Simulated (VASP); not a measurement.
# Al48ZnO72 (a cell with a defect) in VASP: single point with PBE

Aim: the single point of Al48ZnO72 (a cell with a defect) with PBE.

Everything below comes from runs of VASP 6.6.1. Logs are shortened: lines on timing, memory, paths and dates and some standing lists are left out, and cuts for length are marked.

## 1. The cell of the first run

The cell holds a defect, 121 atoms: a = 9.548 Å, b = 9.548 Å, c = 13.014 Å, α = 90.00°, β = 90.00°, γ = 120.00°.

## 2. Single point, PBE

File INCAR:

```
SYSTEM = Al48ZnO72
PREC = Accurate ; ENCUT = 520
EDIFF = 1E-6 ; ISMEAR = -1
SIGMA = 0.05 ; LREAL = Auto
LASPH = .TRUE. ; NELM = 100
ALGO = Normal ; ISIF = 2
LWAVE = .FALSE. ; LCHARG = .TRUE.
GGA = PE ; LELF = .TRUE.
LVHAR = .TRUE. ; NBANDS = 360
NELECT = 586.0 ; ISYM = 0
LUSENCCL = .FALSE.
```

File KPOINTS:

```
Automatic mesh
0
Gamma
  1 1 1
  0.25 0.25 0.25
```

File POSCAR:

```
Al48ZnO72
1.0
    9.5478620000      0.0000000000      0.0000000000
   -4.7739310000      8.2686910000      0.0000000000
    0.0000000000      0.0000000000     13.0135760000
Al O Zn
48 72 1
Direct
    0.3320690000      0.1645060000      0.1836400000
    0.3325010000      0.6680720000      0.1836420000
    0.8333890000      0.1667300000      0.1846760000
    0.8356140000      0.6676210000      0.1836510000
    0.1642710000      0.3314320000      0.0193160000
    0.1667300000      0.8334000000      0.0189490000
[... 113 lines left out ...]
    0.6671020000      0.9869280000      0.9167110000
    0.5000850000      0.5001040000      0.5001250000
```

Potentials or basis: VASP PAW PBE potentials, release 64 (Al, O, Zn).

The run is started by

```
cat potpaw_PBE.64/Al/POTCAR potpaw_PBE.64/O/POTCAR potpaw_PBE.64/Zn/POTCAR > POTCAR
mpirun -np 1 vasp_std > vasp.out
```

OUTCAR:

```text
SYSTEM = Al48ZnO72
   PREC = Accurate
   ENCUT = 520
   EDIFF = 1E-6
   ISMEAR = -1
   LREAL = Auto
   LASPH = .TRUE.
   NELM = 100
   ISIF = 2
   GGA = PE
   NELECT = 586.0
   ISYM = 0

 ion  position               nearest neighbor table
   1  0.332  0.165  0.184-  49 1.86  61 1.86  59 1.87  53 1.95  65 1.96  89 1.98  41 2.64  23 2.79
                            21 2.79  24 2.85  10 3.22   9 3.24  11 3.25  20 3.34
   2  0.333  0.668  0.184-  62 1.86  60 1.87  50 1.87  66 1.95  90 1.96  54 1.98  42 2.64  22 2.79
                            23 2.79  24 2.85  10 3.22  12 3.24   9 3.25  20 3.34
   3  0.833  0.167  0.185-  57 1.86  63 1.86  51 1.86  55 1.96  67 1.96  91 1.96  43 2.65  21 2.80
                            23 2.80  22 2.80   9 3.19  12 3.20  11 3.20
   4  0.836  0.668  0.184-  58 1.86  52 1.87  64 1.87  92 1.95  56 1.96  68 1.98  44 2.64  21 2.79
                            22 2.79  24 2.85  10 3.22  11 3.24  12 3.25  20 3.34
   5  0.164  0.331  0.019-  91 1.85  65 1.86  54 1.86 105 1.96  81 1.97 117 1.98  45 2.64  43 2.78
                            41 2.82  42 2.82  24 3.16  21 3.21  22 3.21
   6  0.167  0.833  0.019-  66 1.86  92 1.86  53 1.86 106 1.98  82 1.98 118 1.98  46 2.65  42 2.78
                            44 2.78  41 2.78  22 3.22  23 3.22  21 3.22
   7  0.669  0.333  0.019-  67 1.85  56 1.86  89 1.86 119 1.96 107 1.97  83 1.98  47 2.64  43 2.78
                            41 2.82  44 2.82  24 3.16  22 3.21  23 3.21
   8  0.667  0.836  0.019-  55 1.85  90 1.86  68 1.86  84 1.96 120 1.97 108 1.98  48 2.64  43 2.78
                            44 2.82  42 2.82  24 3.16  23 3.21  21 3.21
   9  0.163  0.331  0.312-  57 1.84  50 1.85  61 1.87  77 1.97  73 1.98 101 2.02  13 2.70  17 2.78
                            20 2.79  18 2.80   3 3.19   1 3.24   2 3.25
  10  0.167  0.833  0.314-  49 1.86  62 1.86  58 1.86  78 1.98 102 1.98  74 1.98  14 2.68  17 2.80
                            19 2.80  18 2.80   4 3.22   1 3.22   2 3.22
  11  0.669  0.332  0.312-  63 1.84  59 1.85  52 1.87  75 1.97 103 1.98  79 2.02  15 2.70  18 2.78
                            20 2.79  19 2.80   3 3.20   4 3.24   1 3.25
  12  0.668  0.837  0.312-  51 1.84  64 1.85  60 1.87 104 1.97  80 1.98  76 2.02  16 2.70  19 2.78
                            20 2.79  17 2.80   3 3.20   2 3.24   4 3.25
  13  0.158  0.330  0.520-  95 1.82  70 1.86  97 1.90  77 1.93  73 1.97 101 2.10   9 2.70  39 2.73
                           121 2.84  37 2.87  38 2.87  26 3.19  25 3.21
  14  0.167  0.833  0.520-  98 1.87  69 1.87  96 1.87  74 1.97 102 1.97  78 1.97  10 2.68  38 2.73
                            40 2.73  37 2.73  27 3.23  26 3.23  25 3.23
  15  0.671  0.329  0.520-  99 1.82  93 1.86  72 1.90  75 1.93 103 1.97  79 2.10  11 2.70  39 2.73
                           121 2.84  40 2.87  37 2.87  27 3.19  26 3.21
  16  0.672  0.842  0.520-  71 1.82 100 1.86  94 1.90 104 1.93  80 1.97  76 2.10  12 2.70  39 2.73
                           121 2.84  40 2.87  38 2.87  25 3.19  27 3.21
  17  0.001  0.001  0.351-  78 1.86 104 1.87  73 1.89  49 1.95  57 1.95  64 1.97  21 2.65   9 2.78
                            10 2.80  12 2.80  37 3.19  40 3.21  39 3.23
  18  0.999  0.500  0.351-  74 1.86  77 1.87 103 1.89  63 1.95  58 1.95  50 1.97  22 2.65  11 2.78
                             9 2.80  10 2.80  40 3.19  38 3.21  39 3.23
  19  0.500  0.999  0.351- 102 1.86  75 1.87  80 1.89  51 1.95  62 1.95  59 1.97  23 2.65  12 2.78
                            10 2.80  11 2.80  38 3.19  37 3.21  39 3.23
  20  0.500  0.500  0.326-  52 1.82  61 1.82  60 1.82  79 2.00 101 2.00  76 2.00 121 2.27  24 2.48
                            11 2.79   9 2.79  12 2.79   1 3.34   2 3.34   4 3.34
  21  1.000  1.000  0.147-  65 1.85  55 1.86  92 1.86  57 1.98  64 1.99  49 1.99  17 2.65   4 2.79
                             1 2.79   3 2.80   5 3.21   8 3.21   6 3.22
[... 97 lines left out ...]
  92  0.987  0.820  0.084-  21 1.86   6 1.86   4 1.95  44 1.97
  93  0.485  0.168  0.583-  15 1.86  27 1.89  37 1.97  33 1.98
  94  0.492  0.668  0.587-  16 1.90  28 2.00 121 2.00  34 2.02  38 2.10
  95  0.984  0.164  0.583-  13 1.82  25 1.86  39 1.97  35 1.98
  96  0.985  0.666  0.583-  14 1.87  26 1.87  40 1.93  36 1.97
  97  0.332  0.324  0.587-  13 1.90  28 2.00 121 2.00  33 2.02  37 2.10
  98  0.334  0.819  0.583-  14 1.87  27 1.87  38 1.93  34 1.97
  99  0.836  0.320  0.583-  15 1.82  26 1.86  39 1.97  35 1.98
 100  0.832  0.817  0.583-  16 1.86  25 1.89  40 1.97  36 1.98
 101  0.324  0.492  0.413-  38 1.90  20 2.00 121 2.00   9 2.02  13 2.10
 102  0.320  0.984  0.417-  37 1.82  19 1.86  14 1.97  10 1.98
 103  0.817  0.485  0.417-  40 1.86  18 1.89  15 1.97  11 1.98
 104  0.819  0.985  0.417-  39 1.87  17 1.87  16 1.93  12 1.97
 105  0.318  0.332  0.919-  32 1.82  41 1.86   5 1.96  45 1.98
 106  0.319  0.833  0.916-  42 1.85  31 1.86  46 1.96   6 1.98
 107  0.820  0.333  0.917-  30 1.86  43 1.86  47 1.95   7 1.97
[... 11 lines left out ...]
 119  0.668  0.486  0.919-  32 1.82  44 1.86   7 1.96  47 1.98
 120  0.667  0.987  0.917-  31 1.86  43 1.86  48 1.95   8 1.97
 121  0.500  0.500  0.500-  76 2.00  72 2.00 101 2.00  97 2.00  79 2.00  94 2.00  28 2.27  20 2.27
                            16 2.84  40 2.84  38 2.84  15 2.84  37 2.84  13 2.84

IMPORTANT INFORMATION: All symmetrisations will be switched off!
NOSYMM: (Re-)initialisation of all symmetry stuff for point group C_1.

----------------------------------------------------------------------------------------

                                     Primitive cell

  volume of cell :    1027.4000

  direct lattice vectors                    reciprocal lattice vectors
     9.547862000  0.000000000  0.000000000     0.104735489  0.060469063 -0.000000000
    -4.773931000  8.268691000  0.000000000     0.000000000  0.120938127  0.000000000
     0.000000000  0.000000000 13.013576000     0.000000000 -0.000000000  0.076842829

  length of vectors
     9.547862000  9.547861962 13.013576000     0.120938126  0.120938127  0.076842829

  position of ions in fractional coordinates (direct lattice)
     0.332069000  0.164506000  0.183640000
     0.332501000  0.668072000  0.183642000
     0.833389000  0.166730000  0.184676000
     0.835614000  0.667621000  0.183651000
     0.164271000  0.331432000  0.019316000
     0.166730000  0.833400000  0.018949000
[... 113 lines left out ...]
     0.667102000  0.986928000  0.916711000
     0.500085000  0.500104000  0.500125000

  ion indices of the primitive-cell ions
   primitive index   ion index
                 1           1
                 2           2
                 3           3
                 4           4
                 5           5
                 6           6
[... 96 lines left out ...]
               103         103
               104         104
   k-points           NKPTS =      6   k-points in BZ     NKDIM =      6   number of bands    NBANDS=    360
   number of dos      NEDOS =    301   number of ions     NIONS =    121
   total plane-waves  NPLWV = 508032
   dimension x,y,z NGX =    72 NGY =   72 NGZ =   98
   dimension x,y,z NGXF=   144 NGYF=  144 NGZF=  196
   ions per type =              48  72   1
   NGX,Y,Z   is equivalent  to a cutoff of  12.54, 12.54, 12.52 a.u.
   NGXF,Y,Z  is equivalent  to a cutoff of  25.07, 25.07, 25.04 a.u.
 SYSTEM =  Al48ZnO72
   PREC   = accura    normal or accurate (medium, high low for compatibility)
   ISTART =      0    job   : 0-new  1-cont  2-samecut
   ICHARG =      2    charge: 1-file 2-atom 10-const
   ISPIN  =      1    spin polarized calculation?
   LNONCOLLINEAR =      F non collinear calculations
   LSORBIT =      F    spin-orbit coupling
   LASPH  =      T    aspherical Exc in radial PAW
   ENCUT  =  520.0 eV  38.22 Ry    6.18 a.u.  17.75 17.75 24.20*2*pi/ulx,y,z
   NELM   =    100;   NELMIN=  2; NELMDL= -5     # of ELM steps
   EDIFF  = 0.1E-05   stopping-criterion for ELM
   LREAL  =      T    real-space projection
   EDIFFG = 0.1E-04   stopping-criterion for IOM
   NSW    =      0    number of steps for IOM
   IBRION =     -1    ionic relax: 0-MD 1-quasi-New 2-CG
   NFREE  =      0    steps in history (QN), initial steepest desc. (CG)
   ISIF   =      2    stress and relaxation
   ISYM   =      0    0-nonsym 1-usesym 2-fastsym
   POTIM  = 0.5000    time-step for ionic-motion
   TEBEG  =    0.0;   TEEND  =   0.0 temperature during run
   PSTRESS=    0.0 pullay stress
   NELECT =     586.0000    total number of electrons
   NUPDOWN=      -1.0000    fix difference up-down
   EMIN   =  10.00;   EMAX   =-10.00  energy-range for DOS
   EFERMI =   0.00;   METHOD = LEGACY
   ISMEAR =    -1;   SIGMA  =   0.05  broadening in eV -4-tet -1-fermi 0-gaus
   EFERMI_NEDOS =   21; number of points for ismear=-14 and -15
   IALGO  =     38    algorithm
   IMIX   =      4    mixing-type and parameters
     AMIX     =   0.40;   BMIX     =  1.00
     AMIX_MAG =   1.60;   BMIX_MAG =  1.00
  volume/ion in A,a.u.               =       8.49        57.30
  Fermi-wavevector in a.u.,A,eV,Ry     =   1.357670  2.565624 25.079177  1.843268
  Thomas-Fermi vector in A             =   2.484569
   LORBIT       =      0    0 simple, 1 ext, 2 COOP (PROOUT), +10 PAW based schemes
   GGA     = PE    functional components
   LHFCALC =     F    Hartree Fock is set to
   AEXX    =    0.0000 exact exchange contribution
   IVDW    =     0    specifies the selected vdW correction
   LEPSILON=     F    determine dielectric tensor
   LRPA    =     F    only Hartree local field effects (RPA)
 non-spin polarized calculation
  energy-cutoff  :      520.00
  volume of cell :     1027.40
 maximum number of plane-waves:     27659
 NGX is ok and might be reduce to    72

 number of electron     585.9999883 magnetization

 Free energy of the ion-electron system (eV)
  ---------------------------------------------------
  ext. energy  EPLUGINS =         0.00000000
  ---------------------------------------------------
  free energy    TOTEN  =      -911.53964554 eV

  energy without entropy =     -911.53964554  energy(sigma->0) =     -911.53964554

 E-fermi :   7.4360     XC(G=0): -11.7001

 val. band max:        6.1511626227   @ k =   0.2500   0.5000   0.2500
 cond. band min:      12.8024842179   @ k =   0.5000   0.2500   0.2500
 fundamental gap:      6.6513215952
 Fermi energy:         7.4360194690

 k-point     1 :       0.2500    0.2500    0.2500
  band No.  band energies     occupation
      1     -12.9836      2.00000
      2     -12.6803      2.00000
      3     -12.6386      2.00000
      4     -12.5641      2.00000
      5     -12.3891      2.00000
      6     -12.2969      2.00000
[... 1837 lines left out ...]
    304      15.1792      0.00000
    305      15.3551      0.00000
 [bands above 305 left out]

------------------------ aborting loop because EDIFF is reached ----------------------------------------

  FORCE on cell =-STRESS in cart. coord.  units (eV):
  Direction    XX          YY          ZZ          XY          YZ          ZX
  --------------------------------------------------------------------------------------
  -------------------------------------------------------------------------------------
  Total       26.4126656     26.2975925     38.1464981     -0.0661520     -0.0085257      0.0295090
  in kB       41.1891914     41.0097409     59.4874988     -0.1031606     -0.0132953      0.0460178
  external PRESSURE =      47.2288104 kB  Pullay stress =       0.0000000 kB

 VOLUME and BASIS-vectors are now :
 -----------------------------------------------------------------------------
  energy-cutoff  :      520.00
  volume of cell :     1027.40
      direct lattice vectors                 reciprocal lattice vectors
     9.547862000  0.000000000  0.000000000     0.104735489  0.060469063 -0.000000000
    -4.773931000  8.268691000  0.000000000     0.000000000  0.120938127  0.000000000
     0.000000000  0.000000000 13.013576000     0.000000000 -0.000000000  0.076842829

 POSITION                                       TOTAL-FORCE (eV/Angst)
 -----------------------------------------------------------------------------------
      2.38521      1.36025      2.38981        -0.000078     -0.001985      0.019333
     -0.01466      5.52408      2.38984        -0.005076     -0.003155      0.019630
      7.16113      1.37864      2.40330        -0.002881     -0.000092      0.018359
      4.79115      5.52035      2.38996        -0.003717      0.004580      0.017771
     -0.01380      2.74051      0.25137        -0.004286     -0.000380      0.019819
     -2.38668      6.89113      0.24659        -0.001528      0.001584      0.022754
[... 113 lines left out ...]
      1.65787      8.16060     11.92969        -0.030322      0.050367     -0.001731
      2.38728      4.13521      6.50841        -0.000844     -0.001431      0.000015
 -----------------------------------------------------------------------------------
    total drift:                               -0.001933     -0.011991     -0.018950

  FREE ENERGIE OF THE ION-ELECTRON SYSTEM (eV)
  ---------------------------------------------------
  free  energy   TOTEN  =      -911.5396455424 eV

  energy  without entropy=     -911.5396455423  energy(sigma->0) =     -911.53964554
```

It took 12 min on 1 × NVIDIA H100 80GB with 1 thread of AMD EPYC 7R13 (Zen 3), shared host; peak memory 2.6 GiB.

What came out:

* Free energy: -911.5396 eV
* Largest force: 0.187 eV/Å

Forces in eV/Å, atoms in the order of the input:
```
Al   0.000 -0.002  0.019
Al  -0.005 -0.003  0.020
Al  -0.003  0.000  0.018
Al  -0.004  0.005  0.018
Al  -0.004  0.000  0.020
Al  -0.002  0.002  0.023
Al   0.004  0.003  0.021
Al  -0.002  0.009  0.021
Al   0.001  0.003 -0.021
Al   0.001 -0.002 -0.031
Al  -0.004 -0.005 -0.022
Al   0.007 -0.002 -0.021
Al  -0.015 -0.014  0.032
Al  -0.005  0.001  0.019
Al   0.014 -0.004  0.030
Al  -0.008  0.019  0.028
Al  -0.005  0.000  0.018
Al   0.002 -0.001  0.017
Al  -0.001  0.005  0.019
Al  -0.001  0.003 -0.029
Al   0.004 -0.003 -0.024
Al   0.005  0.002 -0.022
Al   0.000  0.000 -0.024
Al   0.005 -0.001 -0.017
Al   0.006  0.001 -0.019
Al  -0.004 -0.001 -0.019
Al   0.002 -0.007 -0.019
Al   0.003 -0.001  0.029
Al  -0.003  0.003  0.023
Al  -0.005 -0.002  0.023
Al  -0.001 -0.001  0.024
Al  -0.004 -0.002  0.017
Al  -0.006  0.006  0.021
Al   0.003  0.005  0.021
Al  -0.001  0.002  0.034
Al   0.000 -0.001  0.021
Al   0.006 -0.017 -0.028
Al  -0.014  0.006 -0.029
Al   0.005 -0.001 -0.024
Al   0.015  0.014 -0.032
Al   0.003 -0.008 -0.021
Al  -0.003  0.000 -0.019
Al   0.001 -0.002 -0.022
Al   0.004  0.001 -0.020
Al   0.002 -0.003 -0.018
Al   0.002  0.000 -0.023
Al   0.005  0.001 -0.018
Al  -0.001  0.002 -0.017
O    0.060  0.002  0.002
O    0.057  0.003 -0.003
O    0.056  0.001  0.000
O    0.070  0.003  0.004
O    0.031 -0.050  0.001
O    0.023 -0.050  0.002
O    0.030 -0.055  0.000
O    0.030 -0.053 -0.001
O   -0.029  0.049  0.006
O   -0.031  0.052  0.007
O   -0.030  0.051  0.004
O   -0.038  0.058  0.009
O   -0.029 -0.058  0.006
O   -0.026 -0.050  0.004
O   -0.026 -0.049  0.002
O   -0.026 -0.049  0.001
O   -0.062  0.000  0.005
O   -0.059 -0.002  0.006
O   -0.063  0.000  0.005
O   -0.057  0.003  0.008
O   -0.029 -0.046  0.000
O   -0.021 -0.045 -0.004
O   -0.034 -0.046  0.001
O    0.147 -0.037  0.106
O    0.032 -0.042  0.001
O    0.027 -0.051 -0.004
O    0.026 -0.050 -0.004
O    0.107  0.109 -0.109
O   -0.060  0.003  0.001
O   -0.062  0.001  0.002
O    0.044 -0.144 -0.106
O   -0.053 -0.007  0.005
O   -0.027 -0.050 -0.004
O   -0.030 -0.052 -0.004
O   -0.029 -0.051 -0.004
O   -0.031 -0.044 -0.005
O    0.031 -0.052 -0.006
O    0.030 -0.050 -0.005
O    0.039 -0.058 -0.009
O    0.033 -0.049 -0.001
O    0.031  0.043  0.006
O    0.029  0.050  0.002
O    0.030  0.050  0.003
O    0.027  0.048  0.004
O    0.054  0.006 -0.008
O   -0.042  0.143  0.103
O    0.061 -0.001 -0.003
O    0.061 -0.002 -0.002
O   -0.106 -0.107  0.107
O   -0.024  0.051  0.004
O   -0.028  0.051  0.003
O   -0.033  0.042  0.000
O   -0.147  0.035 -0.107
O    0.034  0.046 -0.003
O    0.019  0.044  0.004
O    0.028  0.045 -0.001
O    0.056 -0.003 -0.006
O    0.063  0.000 -0.006
O    0.060  0.002 -0.006
O    0.063  0.001 -0.004
O   -0.057 -0.002 -0.001
O   -0.069 -0.003 -0.005
O   -0.060  0.001  0.000
O   -0.058 -0.005  0.004
O    0.024  0.049  0.002
O    0.025  0.047 -0.002
O    0.028  0.051 -0.003
O    0.030  0.058 -0.007
O   -0.030  0.054  0.000
O   -0.031  0.054  0.000
O   -0.024  0.050  0.000
O   -0.030  0.050 -0.002
Zn  -0.001 -0.001  0.000
```

Caveat: the cell carries a net charge on a neutralising background, which shifts energy and pressure; the cell is charged against a uniform background, so pressure and absolute levels hang on convention.
